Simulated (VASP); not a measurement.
# CdS (F-43m) in VASP: further runs

The runs below take CdS through relaxation of the atoms, with revPBE.

Everything below comes from runs of VASP 6.6.1. Logs are shortened: lines on timing, memory, paths and dates and some standing lists are left out, and cuts for length are marked.

## Step 1: The cell of the first run

Symmetry: F-43m, No. 216, cubic system. The conventional cell has a = 5.833 Å, b = 5.833 Å, c = 5.833 Å, α = 90.00°, β = 90.00°, γ = 90.00°. Within 3.3 Å of Cd (site symmetry -43m) lie 4 S at 2.53 Å. Within 3.3 Å of S (site symmetry -43m) lie 4 Cd at 2.53 Å.

## Step 2: Relaxation of the atoms, revPBE

File INCAR:

```
SYSTEM = CdS
PREC = Accurate
ENCUT = 450
EDIFF = 1E-7
ISMEAR = 0
SIGMA = 0.01
LREAL = .FALSE.
LASPH = .TRUE.
NELM = 120
ALGO = Normal
ISIF = 2
LWAVE = .FALSE.
LCHARG = .FALSE.
GGA = RE
IBRION = 2
NSW = 60
EDIFFG = -0.01
GGA_COMPAT = .FALSE.
NELMIN = 4
```

File KPOINTS:

```
regular mesh
0
G
  3 3 3
  0 0 0
```

File POSCAR:

```
CdS
1.0
    0.0000000000      2.9165000000      2.9165000000
    2.9165000000      0.0000000000      2.9165000000
    2.9165000000      2.9165000000      0.0000000000
Cd S
1 1
Direct
    0.0000000000      0.0000000000      0.0000000000
    0.2500000000      0.2500000000      0.2500000000
```

Potentials or basis: VASP PAW PBE potentials, release 64 (Cd, S).

On the command line:

```bash
$ cat potpaw_PBE.64/Cd/POTCAR potpaw_PBE.64/S/POTCAR > POTCAR
$ mpirun -np 1 vasp_std > vasp.out
```

OUTCAR:

```text
SYSTEM = CdS
   PREC = Accurate
   ENCUT = 450
   EDIFF = 1E-7
   ISMEAR = 0
   LREAL = .FALSE.
   LASPH = .TRUE.
   NELM = 120
   ISIF = 2
   GGA = RE
   IBRION = 2
   NSW = 60
   EDIFFG = -0.01
   NELMIN = 4

 ion  position               nearest neighbor table
   1  0.000  0.000  0.000-   2 2.53   2 2.53   2 2.53   2 2.53
   2  0.250  0.250  0.250-   1 2.53   1 2.53   1 2.53   1 2.53

  LATTYP: Found a face centered cubic cell.
 ALAT       =     5.8330000000

  Lattice vectors:

 A1 = (   0.0000000000,   2.9165000000,   2.9165000000)
 A2 = (   2.9165000000,   0.0000000000,   2.9165000000)
 A3 = (   2.9165000000,   2.9165000000,   0.0000000000)

Analysis of symmetry for initial positions (statically):
=====================================================================
 Subroutine PRICEL returns:
 Original cell was already a primitive cell.

 Routine SETGRP: Setting up the symmetry group for a
 face centered cubic supercell.

 Subroutine GETGRP returns: Found 24 space group operations
 (whereof 24 operations were pure point group operations)
 out of a pool of 48 trial point group operations.

The static configuration has the point symmetry T_d .

Analysis of symmetry for dynamics (positions and initial velocities):
=====================================================================
 Subroutine PRICEL returns:
 Original cell was already a primitive cell.

 Routine SETGRP: Setting up the symmetry group for a
 face centered cubic supercell.

 Subroutine GETGRP returns: Found 24 space group operations
 (whereof 24 operations were pure point group operations)
 out of a pool of 48 trial point group operations.

The dynamic configuration has the point symmetry T_d .

 Subroutine INISYM returns: Found 24 space group operations
 (whereof 24 operations are pure point group operations),
 and found     1 'primitive' translations

----------------------------------------------------------------------------------------

                                     Primitive cell

  volume of cell :      49.6153

  direct lattice vectors                    reciprocal lattice vectors
     0.000000000  2.916500000  2.916500000    -0.171438368  0.171438368  0.171438368
     2.916500000  0.000000000  2.916500000     0.171438368 -0.171438368  0.171438368
     2.916500000  2.916500000  0.000000000     0.171438368  0.171438368 -0.171438368

  length of vectors
     4.124553855  4.124553855  4.124553855     0.296939964  0.296939964  0.296939964

  position of ions in fractional coordinates (direct lattice)
     0.000000000  0.000000000  0.000000000
     0.250000000  0.250000000  0.250000000

  ion indices of the primitive-cell ions
   primitive index   ion index
                 1           1
                 2           2

----------------------------------------------------------------------------------------

 KPOINTS: regular mesh

Automatic generation of k-mesh.
 Grid dimensions read from file:
 generate k-points for:    3    3    3

 Generating k-lattice:

  Cartesian coordinates                     Fractional coordinates (reciprocal lattice)
    -0.057146123  0.057146123  0.057146123     0.333333333  0.000000000  0.000000000
     0.057146123 -0.057146123  0.057146123     0.000000000  0.333333333  0.000000000
     0.057146123  0.057146123 -0.057146123     0.000000000  0.000000000  0.333333333

  Length of vectors
     0.098979988  0.098979988  0.098979988

  Shift w.r.t. Gamma in fractional coordinates (k-lattice)
     0.000000000  0.000000000  0.000000000

 Subroutine IBZKPT returns following result:
 ===========================================

 Found      4 irreducible k-points:

 Following reciprocal coordinates:
            Coordinates               Weight
  0.000000  0.000000  0.000000      1.000000
  0.333333  0.000000  0.000000      8.000000
  0.333333  0.333333  0.000000      6.000000
 -0.333333  0.333333  0.000000     12.000000
   k-points           NKPTS =      4   k-points in BZ     NKDIM =      4   number of bands    NBANDS=     13
   number of dos      NEDOS =    301   number of ions     NIONS =      2
   total plane-waves  NPLWV =  27000
   dimension x,y,z NGX =    30 NGY =   30 NGZ =   30
   dimension x,y,z NGXF=    60 NGYF=   60 NGZF=   60
   ions per type =               1   1
   NGX,Y,Z   is equivalent  to a cutoff of  12.09, 12.09, 12.09 a.u.
   NGXF,Y,Z  is equivalent  to a cutoff of  24.18, 24.18, 24.18 a.u.
 SYSTEM =  CdS
   PREC   = accura    normal or accurate (medium, high low for compatibility)
   ISTART =      0    job   : 0-new  1-cont  2-samecut
   ICHARG =      2    charge: 1-file 2-atom 10-const
   ISPIN  =      1    spin polarized calculation?
   LNONCOLLINEAR =      F non collinear calculations
   LSORBIT =      F    spin-orbit coupling
   LASPH  =      T    aspherical Exc in radial PAW
   ENCUT  =  450.0 eV  33.07 Ry    5.75 a.u.   7.13  7.13  7.13*2*pi/ulx,y,z
   NELM   =    120;   NELMIN=  4; NELMDL= -5     # of ELM steps
   EDIFF  = 0.1E-06   stopping-criterion for ELM
   LREAL  =      F    real-space projection
   EDIFFG = -.1E-01   stopping-criterion for IOM
   NSW    =     60    number of steps for IOM
   IBRION =      2    ionic relax: 0-MD 1-quasi-New 2-CG
   NFREE  =      1    steps in history (QN), initial steepest desc. (CG)
   ISIF   =      2    stress and relaxation
   ISYM   =      2    0-nonsym 1-usesym 2-fastsym
   POTIM  = 0.5000    time-step for ionic-motion
   TEBEG  =    0.0;   TEEND  =   0.0 temperature during run
   PSTRESS=    0.0 pullay stress
   NELECT =      18.0000    total number of electrons
   NUPDOWN=      -1.0000    fix difference up-down
   EMIN   =  10.00;   EMAX   =-10.00  energy-range for DOS
   EFERMI =   0.00;   METHOD = LEGACY
   ISMEAR =     0;   SIGMA  =   0.01  broadening in eV -4-tet -1-fermi 0-gaus
   EFERMI_NEDOS =   21; number of points for ismear=-14 and -15
   IALGO  =     38    algorithm
   IMIX   =      4    mixing-type and parameters
     AMIX     =   0.40;   BMIX     =  1.00
     AMIX_MAG =   1.60;   BMIX_MAG =  1.00
  volume/ion in A,a.u.               =      24.81       167.41
  Fermi-wavevector in a.u.,A,eV,Ry     =   1.167599  2.206442 18.548649  1.363287
  Thomas-Fermi vector in A             =   2.304097
   LORBIT       =      0    0 simple, 1 ext, 2 COOP (PROOUT), +10 PAW based schemes
   GGA     = RE    functional components
   LHFCALC =     F    Hartree Fock is set to
   AEXX    =    0.0000 exact exchange contribution
   IVDW    =     0    specifies the selected vdW correction
   LEPSILON=     F    determine dielectric tensor
   LRPA    =     F    only Hartree local field effects (RPA)
 conjugate gradient relaxation of ions
 non-spin polarized calculation
 Gauss-broadening in eV      SIGMA  =   0.01
  energy-cutoff  :      450.00
  volume of cell :       49.62
 maximum number of plane-waves:      1089
 NGX is ok and might be reduce to    30

 number of electron      18.0000003 magnetization

 Free energy of the ion-electron system (eV)
  ---------------------------------------------------
  ext. energy  EPLUGINS =         0.00000000
  ---------------------------------------------------
  free energy    TOTEN  =        -5.38117652 eV

  energy without entropy =       -5.38117652  energy(sigma->0) =       -5.38117652

 E-fermi :   1.5773     XC(G=0):  -8.9227

 val. band max:        1.4815448370   @ k =   0.0000   0.0000   0.0000
 cond. band min:       2.7374567598   @ k =   0.0000   0.0000   0.0000
 fundamental gap:      1.2559119229
 Fermi energy:         1.5772517791

 k-point     1 :       0.0000    0.0000    0.0000
  band No.  band energies     occupation
      1     -10.8613      2.00000
      2      -6.3198      2.00000
      3      -6.3198      2.00000
      4      -6.3198      2.00000
      5      -5.8512      2.00000
      6      -5.8512      2.00000
      7       1.4815      2.00000
      8       1.4815      2.00000
      9       1.4815      2.00000
     10       2.7375      0.00000
     11       8.0334      0.00000
     12       8.0334      0.00000
     13       8.0334      0.00000

 k-point     2 :       0.3333    0.0000    0.0000
  band No.  band energies     occupation
      1     -10.5455      2.00000
      2      -6.2222      2.00000
      3      -6.2222      2.00000
      4      -5.8436      2.00000
      5      -5.8341      2.00000
      6      -5.8341      2.00000
      7      -1.9119      2.00000
      8       0.9034      2.00000
      9       0.9034      2.00000
     10       4.5297      0.00000
     11       8.3432      0.00000
     12       8.5807      0.00000
     13       8.5807      0.00000

 k-point     3 :       0.3333    0.3333    0.0000
  band No.  band energies     occupation
      1     -10.4453      2.00000
      2      -6.0936      2.00000
      3      -6.0734      2.00000
      4      -6.0734      2.00000
      5      -5.7866      2.00000
      6      -5.7303      2.00000
      7      -1.6098      2.00000
      8       0.0212      2.00000
      9       0.0212      2.00000
     10       5.4394      0.00000
     11       5.9712      0.00000
     12      10.0058      0.00000
     13      10.6618      0.00000

 k-point     4 :      -0.3333    0.3333    0.0000
  band No.  band energies     occupation
      1     -10.3455      2.00000
      2      -6.1402      2.00000
      3      -6.0697      2.00000
      4      -5.8983      2.00000
      5      -5.8281      2.00000
      6      -5.2846      2.00000
      7      -2.4254      2.00000
      8      -1.0614      2.00000
      9       0.1914      2.00000
     10       5.9711      0.00000
     11       7.3410      0.00000
     12       9.5900      0.00000
     13       9.9999      0.00000

------------------------ aborting loop because EDIFF is reached ----------------------------------------

  FORCE on cell =-STRESS in cart. coord.  units (eV):
  Direction    XX          YY          ZZ          XY          YZ          ZX
  --------------------------------------------------------------------------------------
  -------------------------------------------------------------------------------------
  Total        1.6736243      1.6736243      1.6736243      0.0000000      0.0000000      0.0000000
  in kB       54.0446374     54.0446374     54.0446374      0.0000000      0.0000000      0.0000000
  external PRESSURE =      54.0446374 kB  Pullay stress =       0.0000000 kB

 VOLUME and BASIS-vectors are now :
 -----------------------------------------------------------------------------
  energy-cutoff  :      450.00
  volume of cell :       49.62
      direct lattice vectors                 reciprocal lattice vectors
     0.000000000  2.916500000  2.916500000    -0.171438368  0.171438368  0.171438368
     2.916500000  0.000000000  2.916500000     0.171438368 -0.171438368  0.171438368
     2.916500000  2.916500000  0.000000000     0.171438368  0.171438368 -0.171438368

 POSITION                                       TOTAL-FORCE (eV/Angst)
 -----------------------------------------------------------------------------------
      0.00000      0.00000      0.00000         0.000000      0.000000      0.000000
      1.45825      1.45825      1.45825        -0.000000     -0.000000     -0.000000
 -----------------------------------------------------------------------------------
    total drift:                               -0.000000     -0.000000     -0.000000

  FREE ENERGIE OF THE ION-ELECTRON SYSTEM (eV)
  ---------------------------------------------------
  free  energy   TOTEN  =        -5.3811765199 eV

  energy  without entropy=       -5.3811765199  energy(sigma->0) =       -5.38117652

 reached required accuracy - stopping structural energy minimisation
```

It took 6.9 s on 1 thread of Intel Xeon 8481C, shared host; peak memory 0.16 GiB.

Results:

```
Free energy             : -5.3812 eV
Pressure after relaxing : 5.4 GPa
Band gap on the k mesh  : 1.26 eV
```

Final structure:
```
Cd S
1.0
     0.00000    2.91650    2.91650
     2.91650    0.00000    2.91650
     2.91650    2.91650    0.00000
Cd S
1 1
Cartesian
  0.0000 0.0000 0.0000
  1.4583 1.4583 1.4583
```

Levels at points of the mesh, in eV from the valence-band top:
```csv
k point,band 6,band 7,band 8,band 9,band 10,band 11,band 12,band 13
"(0.00, 0.00, 0.00)",-7.33,0.00,0.00,0.00,1.26,6.55,6.55,6.55
```

Caveat: the k points lie up to 0.62 Å⁻¹ apart; the relaxation stopped at its first step, so nothing moved; the PAW data sets were made with another functional, which shifts forces and pressure a little.

## Step 3: Relaxation of the atoms, revPBE

File INCAR:

```
PREC = Accurate
ENCUT = 450
EDIFF = 1E-7
ISMEAR = 0
SIGMA = 0.01
LREAL = False
LASPH = True
NELM = 120
ALGO = Normal
ISIF = 2
LWAVE = False
LCHARG = False
GGA = RE
IBRION = 2
NSW = 60
EDIFFG = -0.01
GGA_COMPAT = False
NELMIN = 4
```

File KPOINTS:

```
regular mesh
0
Gamma
  3 3 3
```

POSCAR is that of step 2.

Potentials or basis: VASP PAW PBE potentials, release 64 (Cd, S).

On the command line:

```bash
$ cat potpaw_PBE.64/Cd/POTCAR potpaw_PBE.64/S/POTCAR > POTCAR
$ mpirun -np 1 vasp_std > vasp.out
```

OUTCAR:

```text
PREC = Accurate
   ENCUT = 450
   EDIFF = 1E-7
   ISMEAR = 0
   LREAL = False
   LASPH = True
   NELM = 120
   ISIF = 2
   GGA = RE
   IBRION = 2
   NSW = 60
   EDIFFG = -0.01
   NELMIN = 4

 ion  position               nearest neighbor table
   1  0.000  0.000  0.000-   2 2.53   2 2.53   2 2.53   2 2.53
   2  0.250  0.250  0.250-   1 2.53   1 2.53   1 2.53   1 2.53

  LATTYP: Found a face centered cubic cell.
 ALAT       =     5.8330000000

  Lattice vectors:

 A1 = (   0.0000000000,   2.9165000000,   2.9165000000)
 A2 = (   2.9165000000,   0.0000000000,   2.9165000000)
 A3 = (   2.9165000000,   2.9165000000,   0.0000000000)

Analysis of symmetry for initial positions (statically):
=====================================================================
 Subroutine PRICEL returns:
 Original cell was already a primitive cell.

 Routine SETGRP: Setting up the symmetry group for a
 face centered cubic supercell.

 Subroutine GETGRP returns: Found 24 space group operations
 (whereof 24 operations were pure point group operations)
 out of a pool of 48 trial point group operations.

The static configuration has the point symmetry T_d .

Analysis of symmetry for dynamics (positions and initial velocities):
=====================================================================
 Subroutine PRICEL returns:
 Original cell was already a primitive cell.

 Routine SETGRP: Setting up the symmetry group for a
 face centered cubic supercell.

 Subroutine GETGRP returns: Found 24 space group operations
 (whereof 24 operations were pure point group operations)
 out of a pool of 48 trial point group operations.

The dynamic configuration has the point symmetry T_d .

 Subroutine INISYM returns: Found 24 space group operations
 (whereof 24 operations are pure point group operations),
 and found     1 'primitive' translations

[... 99 lines left out ...]
   LHFCALC =     F    Hartree Fock is set to
   AEXX    =    0.0000 exact exchange contribution
   IVDW    =     0    specifies the selected vdW correction
   LEPSILON=     F    determine dielectric tensor
   LRPA    =     F    only Hartree local field effects (RPA)
 conjugate gradient relaxation of ions
 non-spin polarized calculation
 Gauss-broadening in eV      SIGMA  =   0.01
  energy-cutoff  :      450.00
  volume of cell :       49.62
 maximum number of plane-waves:      1089
 NGX is ok and might be reduce to    30

 number of electron      18.0000003 magnetization

 Free energy of the ion-electron system (eV)
  ---------------------------------------------------
  ext. energy  EPLUGINS =         0.00000000
  ---------------------------------------------------
  free energy    TOTEN  =        -5.38117652 eV

  energy without entropy =       -5.38117652  energy(sigma->0) =       -5.38117652

 E-fermi :   1.5773     XC(G=0):  -8.9227

 val. band max:        1.4815448370   @ k =   0.0000   0.0000   0.0000
 cond. band min:       2.7374567598   @ k =   0.0000   0.0000   0.0000
 fundamental gap:      1.2559119229
 Fermi energy:         1.5772517791

 k-point     1 :       0.0000    0.0000    0.0000
  band No.  band energies     occupation
      1     -10.8613      2.00000
      2      -6.3198      2.00000
      3      -6.3198      2.00000
      4      -6.3198      2.00000
      5      -5.8512      2.00000
      6      -5.8512      2.00000
      7       1.4815      2.00000
      8       1.4815      2.00000
      9       1.4815      2.00000
     10       2.7375      0.00000
     11       8.0334      0.00000
     12       8.0334      0.00000
     13       8.0334      0.00000
[... 34 lines left out ...]
  band No.  band energies     occupation
      1     -10.3455      2.00000
      2      -6.1402      2.00000
      3      -6.0697      2.00000
      4      -5.8983      2.00000
      5      -5.8281      2.00000
      6      -5.2846      2.00000
      7      -2.4254      2.00000
      8      -1.0614      2.00000
      9       0.1914      2.00000
     10       5.9711      0.00000
     11       7.3410      0.00000
     12       9.5900      0.00000
     13       9.9999      0.00000

------------------------ aborting loop because EDIFF is reached ----------------------------------------

  FORCE on cell =-STRESS in cart. coord.  units (eV):
  Direction    XX          YY          ZZ          XY          YZ          ZX
  --------------------------------------------------------------------------------------
  -------------------------------------------------------------------------------------
  Total        1.6736243      1.6736243      1.6736243      0.0000000      0.0000000      0.0000000
  in kB       54.0446374     54.0446374     54.0446374      0.0000000      0.0000000      0.0000000
  external PRESSURE =      54.0446374 kB  Pullay stress =       0.0000000 kB

 VOLUME and BASIS-vectors are now :
 -----------------------------------------------------------------------------
  energy-cutoff  :      450.00
  volume of cell :       49.62
      direct lattice vectors                 reciprocal lattice vectors
     0.000000000  2.916500000  2.916500000    -0.171438368  0.171438368  0.171438368
     2.916500000  0.000000000  2.916500000     0.171438368 -0.171438368  0.171438368
     2.916500000  2.916500000  0.000000000     0.171438368  0.171438368 -0.171438368

 POSITION                                       TOTAL-FORCE (eV/Angst)
 -----------------------------------------------------------------------------------
      0.00000      0.00000      0.00000         0.000000      0.000000      0.000000
      1.45825      1.45825      1.45825        -0.000000     -0.000000     -0.000000
 -----------------------------------------------------------------------------------
    total drift:                               -0.000000     -0.000000     -0.000000

  FREE ENERGIE OF THE ION-ELECTRON SYSTEM (eV)
  ---------------------------------------------------
  free  energy   TOTEN  =        -5.3811765199 eV

  energy  without entropy=       -5.3811765199  energy(sigma->0) =       -5.38117652

 reached required accuracy - stopping structural energy minimisation
```

CONTCAR:

```text
CdS
   1.00000000000000
     0.0000000000000000    2.9165000000000001    2.9165000000000001
     2.9165000000000001    0.0000000000000000    2.9165000000000001
     2.9165000000000001    2.9165000000000001    0.0000000000000000
  Cd              S
     1     1
Direct
     0.0000000000000000    0.0000000000000000    0.0000000000000000
     0.2500000000000000    0.2500000000000000    0.2500000000000000

  0.00000000E+00  0.00000000E+00  0.00000000E+00
  0.00000000E+00  0.00000000E+00  0.00000000E+00
```

It took 6.5 s on 1 thread of Intel Xeon 8481C, shared host; peak memory 0.16 GiB.

What came out:

- Free energy: -5.3812 eV
- Pressure after relaxing: 5.4 GPa
- Band gap on the k mesh: 1.26 eV

Final structure:
```
CELL_PARAMETERS angstrom
0.00000 2.91650 2.91650
2.91650 0.00000 2.91650
2.91650 2.91650 0.00000
ATOMIC_POSITIONS crystal
Cd 0.00000 0.00000 0.00000
S 0.25000 0.25000 0.25000
```

Caveat: the k points lie up to 0.62 Å⁻¹ apart; the relaxation stopped at its first step, so nothing moved; the PAW data sets were made with another functional, which shifts forces and pressure a little. As with any semilocal functional, this revPBE gap is likely too small.
